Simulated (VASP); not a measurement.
# BaTiO3 (R3m) in VASP: further runs, part 2 of 2

VASP 6.6.1. The steps go on from the part before.

**5. Single point, LDA**

This run uses another cell than the first one, of 12.28 Å³/atom.

Contents of INCAR:

```
SYSTEM = BaTiO3
  PREC = Accurate
  ENCUT = 600
  EDIFF = 1E-6
  ISMEAR = 0
  SIGMA = 0.02
  LREAL = .False.
  LASPH = .True.
  NELM = 120
  ALGO = Normal
  ISIF = 2
  LWAVE = .False.
  LCHARG = .False.
  GGA = CA
  NBANDS = 28
  GGA_COMPAT = .False.
```

Contents of KPOINTS:

```
regular mesh
0
Gamma
  6 6 6
  0 0 0
```

Contents of POSCAR:

```
BaTiO3
1.0
    2.7880184327      1.6096631926      2.2805698130
   -2.7880184327      1.6096631926      2.2805698130
    0.0000000000     -3.2193263853      2.2805698130
Ba Ti O
1 1 3
Direct
   -0.0009337855     -0.0009337855     -0.0009337855
    0.4902097479      0.4902097479      0.4902097479
    0.5085532726      0.5085532726      0.0128174923
    0.0128174923      0.5085532726      0.5085532726
    0.5085532726      0.0128174923      0.5085532726
```

Potentials or basis: VASP PAW LDA potentials, release 64 (Ba_sv, Ti_sv, O).

Started as:

```
> cat potpaw_LDA.64/Ba_sv/POTCAR potpaw_LDA.64/Ti_sv/POTCAR potpaw_LDA.64/O/POTCAR > POTCAR
> mpirun -np 1 vasp_std > vasp.out
```

OUTCAR:

```text
SYSTEM = BaTiO3
   PREC = Accurate
   ENCUT = 600
   EDIFF = 1E-6
   ISMEAR = 0
   LREAL = .False.
   LASPH = .True.
   NELM = 120
   ISIF = 2
   GGA = CA

 ion  position               nearest neighbor table
   1  0.999  0.999  0.999-   3 2.74   4 2.74   5 2.74   3 2.79   3 2.79   4 2.79   5 2.79   5 2.79
                             4 2.79   3 2.84   4 2.84   5 2.84   2 3.36   2 3.40   2 3.40   2 3.40
   2  0.490  0.490  0.490-   4 1.89   5 1.89   3 1.89   5 2.06   4 2.06   3 2.06   1 3.36   1 3.40
                             1 3.40   1 3.40   1 3.44   1 3.44   1 3.44   1 3.48
[... 952 lines left out ...]
  -------------------------------------------------------------------------------------
  Total        0.8918409      0.8918409      0.8701915      0.0000000     -0.0000000      0.0000000
  in kB       23.2687302     23.2687302     22.7038839      0.0000000     -0.0000000      0.0000000
  external PRESSURE =      23.0804481 kB  Pullay stress =       0.0000000 kB

 VOLUME and BASIS-vectors are now :
 -----------------------------------------------------------------------------
  energy-cutoff  :      600.00
  volume of cell :       61.41
      direct lattice vectors                 reciprocal lattice vectors
     2.788018433  1.609663193  2.280569813     0.179338843  0.103541329  0.146162302
    -2.788018433  1.609663193  2.280569813    -0.179338843  0.103541329  0.146162302
     0.000000000 -3.219326385  2.280569813     0.000000000 -0.207082659  0.146162302

 POSITION                                       TOTAL-FORCE (eV/Angst)
 -----------------------------------------------------------------------------------
      0.00000     -0.00000      6.83532         0.000000     -0.000000      0.033924
      0.00000     -0.00000      3.35387         0.000000     -0.000000      0.089292
      0.00000      1.59594      2.34881         0.000000      0.037885     -0.041072
     -1.38212     -0.79797      2.34881        -0.032810     -0.018943     -0.041072
      1.38212     -0.79797      2.34881         0.032810     -0.018943     -0.041072
 -----------------------------------------------------------------------------------
    total drift:                               -0.000000     -0.000001     -0.000614

  FREE ENERGIE OF THE ION-ELECTRON SYSTEM (eV)
  ---------------------------------------------------
  free  energy   TOTEN  =       -44.1657627931 eV

  energy  without entropy=      -44.1657627931  energy(sigma->0) =      -44.16576279
```

OSZICAR:

```text
N       E                     dE             d eps       ncg     rms          rms(c)
DAV:   1     0.462152612075E+03    0.46215E+03   -0.22719E+04  1792   0.174E+03
DAV:   2    -0.332917206554E+01   -0.46548E+03   -0.44384E+03  2008   0.460E+02
DAV:   3    -0.519099526498E+02   -0.48581E+02   -0.48059E+02  2424   0.142E+02
DAV:   4    -0.544451016285E+02   -0.25351E+01   -0.25303E+01  2796   0.277E+01
DAV:   5    -0.545009770205E+02   -0.55875E-01   -0.55859E-01  2348   0.356E+00    0.240E+01
DAV:   6    -0.444387955343E+02    0.10062E+02   -0.54274E+01  2564   0.686E+01    0.102E+01
DAV:   7    -0.443463838756E+02    0.92412E-01   -0.99426E+00  2396   0.235E+01    0.735E+00
DAV:   8    -0.441667257593E+02    0.17966E+00   -0.80795E-01  2168   0.845E+00    0.303E+00
DAV:   9    -0.441851689155E+02   -0.18443E-01   -0.22222E-01  2520   0.317E+00    0.127E+00
DAV:  10    -0.441666209691E+02    0.18548E-01   -0.11653E-01  2052   0.374E+00    0.294E-01
DAV:  11    -0.441657912037E+02    0.82977E-03   -0.57731E-03  2208   0.739E-01    0.741E-02
DAV:  12    -0.441659266645E+02   -0.13546E-03   -0.95099E-04  2592   0.266E-01    0.115E-01
DAV:  13    -0.441657646730E+02    0.16199E-03   -0.61767E-04  2232   0.262E-01    0.178E-02
DAV:  14    -0.441657633626E+02    0.13104E-05   -0.33761E-05  2168   0.556E-02    0.713E-03
DAV:  15    -0.441657627931E+02    0.56955E-06   -0.31888E-06  2272   0.166E-02
   1 F= -.44165763E+02 E0= -.44165763E+02  d E =-.169663E-17
```

stdout:

```text
POSCAR found type information on POSCAR BaTiO
 POSCAR found :  3 types and       5 ions
 scaLAPACK will be used
 LDA part: xc-table for (Slater(with rela. corr.)+CA(PZ))
 , standard interpolation
 POSCAR, INCAR and KPOINTS ok, starting setup
 FFT: planning ... GRIDC
 FFT: planning ... GRID_SOFT
 FFT: planning ... GRID
 WAVECAR not read
 entering main loop
```

Wall time 36 s (1 thread of Intel Xeon 8481C, shared host); peak memory 0.2 GiB.

What came out:

```
Free energy            : -44.1658 eV
Pressure               : 2.3 GPa
Largest force          : 0.089 eV/Å
Band gap on the k mesh : 2.09 eV (least direct gap 2.34 eV)
```

Forces in eV/Å, atoms in the order of the input:
```
Ba   0.000  0.000  0.034
Ti   0.000  0.000  0.089
O    0.000  0.038 -0.041
O   -0.033 -0.019 -0.041
O    0.033 -0.019 -0.041
```

Caveat: spin-orbit coupling is left out, which moves the levels of the heavy elements.

**6. Single point, LDA**

This run uses another cell than the first one, of 12.84 Å³/atom.

Contents of INCAR:

```
PREC = Accurate ; ENCUT = 600
EDIFF = 1E-6 ; ISMEAR = 0
SIGMA = 0.02 ; LREAL = False
LASPH = True ; NELM = 120
ALGO = Normal ; ISIF = 2
LWAVE = False ; LCHARG = False
GGA = CA ; NBANDS = 28
GGA_COMPAT = False
```

Contents of KPOINTS:

```
regular mesh
0
Gamma
  6 6 6
```

Contents of POSCAR:

```
BaTiO3
1.0
    2.8273666084      1.6323808724      2.3183934932
   -2.8273666084      1.6323808724      2.3183934932
    0.0000000000     -3.2647617449      2.3183934932
Ba Ti O
1 1 3
Direct
    0.0000000000      0.0000000000      0.0000000000
    0.4845000000      0.4845000000      0.4845000000
    0.5086000000      0.5086000000      0.0175000000
    0.0175000000      0.5086000000      0.5086000000
    0.5086000000      0.0175000000      0.5086000000
```

Potentials or basis: VASP PAW LDA potentials, release 64 (Ba_sv, Ti_sv, O).

Started as:

```
> cat potpaw_LDA.64/Ba_sv/POTCAR potpaw_LDA.64/Ti_sv/POTCAR potpaw_LDA.64/O/POTCAR > POTCAR
> mpirun -np 1 vasp_std > vasp.out
```

Run time: 50 s. Hardware: 1 thread of Intel Xeon 8481C, shared host; peak memory 0.2 GiB.

The run converged. Its results:

| Quantity | Value |
| --- | --- |
| Free energy | -44.1468 eV |
| Pressure | -4.1 GPa |
| Largest force | 0.143 eV/Å |
| Band gap on the k mesh | 2.30 eV (least direct gap 2.69 eV) |

Forces on the atoms (eV/Å):
```
Ba   0.000  0.000 -0.143
Ti   0.000  0.000  0.096
O    0.000  0.042  0.016
O   -0.036 -0.021  0.016
O    0.036 -0.021  0.016
```

Stress tensor (GPa, compression positive):
```
-4.01  0.00  0.00
 0.00 -4.01  0.00
 0.00  0.00 -4.16
```

Levels at points of the mesh, in eV from the valence-band top:
| k point | band 17 | band 18 | band 19 | band 20 | band 21 | band 22 | band 23 | band 24 |
| --- | --- | --- | --- | --- | --- | --- | --- | --- |
| (0.00, 0.00, 0.00) | -1.08 | -0.54 | -0.39 | -0.39 | 2.30 | 2.30 | 2.44 | 4.51 |
| (0.50, 0.00, 0.00) | -1.72 | -1.66 | -0.97 | -0.83 | 2.48 | 3.75 | 3.85 | 4.47 |
| (0.50, 0.50, 0.00) | -1.63 | -0.89 | -0.85 | -0.09 | 3.83 | 3.83 | 4.16 | 5.08 |
| (0.50, 0.50, 0.50) | -2.35 | -0.02 | -0.02 | 0.00 | 4.30 | 4.46 | 4.46 | 6.54 |

Caveat: the cell stands under tension; spin-orbit coupling is left out, which moves the levels of the heavy elements.

**7. The runs side by side**

| cell | gap on the mesh (eV) | pressure (GPa) | largest force (eV/Å) |
| --- | --- | --- | --- |
| a = 3.781 Å, 5 atoms, atomic positions A | 1.87 | 34.3 | 0.01 |
| a = 3.865 Å, 5 atoms, atomic positions A | 1.84 | 14.7 | - |
| a = 3.945 Å, angles 89.9°, 5 atoms, atomic positions B | 2.09 | 2.3 | 0.09 |
| a = 4.004 Å, angles 89.8°, 5 atoms, atomic positions C | 2.30 | -4.1 | 0.14 |

Alike in all rows: task single point; level LDA; potentials or basis VASP PAW LDA potentials, release 64 (Ba_sv, Ti_sv, O); no spin polarisation; k mesh 6 × 6 × 6; cutoff (eV) 600; smearing gaussian 0.02 eV.

Caveats: spin-orbit coupling is left out, which moves the levels of the heavy elements; the cell stands under pressure (at least some runs); the cell stands under tension (at least some runs).

Absolute energies hang on the potentials; compare differences alone.
